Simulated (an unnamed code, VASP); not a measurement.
## Mo in VASP and in the unnamed code

INCAR

```
SYSTEM = Mo
  PREC = Accurate
  ENCUT = 600
  EDIFF = 1E-6
  ISMEAR = -1
  SIGMA = 0.15
  LREAL = .False.
  LASPH = .True.
  NELM = 80
  ALGO = Fast
  ISIF = 3
  LWAVE = .False.
  LCHARG = .False.
  IBRION = 2
  NSW = 80
  EDIFFG = -0.001
```

File KPOINTS:

```
Automatic mesh
0
Gamma
  16 16 16
  0 0 0
```

File POSCAR:

```
Mo
1.0
   -1.5554614235      1.5554614235      1.5554614235
    1.5554614235     -1.5554614235      1.5554614235
    1.5554614235      1.5554614235     -1.5554614235
Mo
1
Direct
    0.0000000000      0.0000000000      0.0000000000
```

Input for the unnamed code:

```yaml
crystal:
  lattice:
    - [-1.5554614235, 1.5554614235, 1.5554614235]
    - [1.5554614235, -1.5554614235, 1.5554614235]
    - [1.5554614235, 1.5554614235, -1.5554614235]
  atoms:
    - { symbol: Mo, position: [0.0, 0.0, 0.0] }
basis:
  ecutwfc: 600.0
kpoints:
  mp_grid: { grid: [16, 16, 16] }
hamiltonian:
  xc: lda
  pseudopotentials: { kind: paw, paw: { folder: soft_1 } }
scf:
  occupations: { method: fermi_dirac, width: 0.15 }
output:
  forces: true
  stress: true
  eigenvalues: true
relax:
  adjacent_minimum: "off"
  f_tol: 0.001
  max_steps: 60
  cell: { stress_tol: 0.01 }
```

Alike in both runs: task relaxation of cell and atoms; functional LDA; k mesh 16 × 16 × 16; occupations fermi-dirac, width 0.15 eV; no spin polarisation.

```csv
,VASP,unnamed code
version,VASP 6.6.1,unnamed code
potentials or method,"VASP PAW LDA potentials, release 64 (Mo_sv), cutoff 600 eV","scalar-relativistic, plane waves, PAW"
valence electrons in the cell,14,14
```

VASP gave:

- gap on the k mesh at the Fermi level, each at its own relaxed structure (eV): none
- relaxed volume (Å³/atom): 15.12
- relaxed cell length with the largest relative difference (Å): 2.698

Question: Which values does the unnamed code return?

Answer: gap on the k mesh at the Fermi level, each at its own relaxed structure (eV): none; relaxed volume (Å³/atom): 15.06; relaxed cell length with the largest relative difference (Å): 2.695.

LDA's correlation is that of Perdew and Zunger in VASP and of Perdew and Wang (1992) in the unnamed code. A gap of «none» marks a metal or a gap that the smearing closes.

How long it took:

|  | VASP | unnamed code |
| --- | --- | --- |
| wall time | not given | 16 s |
| run on | 1 core | 3 threads |
| processor | Intel Xeon 8259CL | Intel Xeon at 2.6 GHz (Ice Lake) |
| launch command | `mpirun -np 1 vasp_std > vasp.out` | `dft run input.yaml --threads 3 --pin off --max-ram 6144MiB --backend cpu --events-out ev --progress --plain --runs-dir out` |

Each run was timed once on a host shared with other jobs, which can slow it. The unnamed code's time covers its whole relaxation, of 4 steps. The unnamed code was a development build.
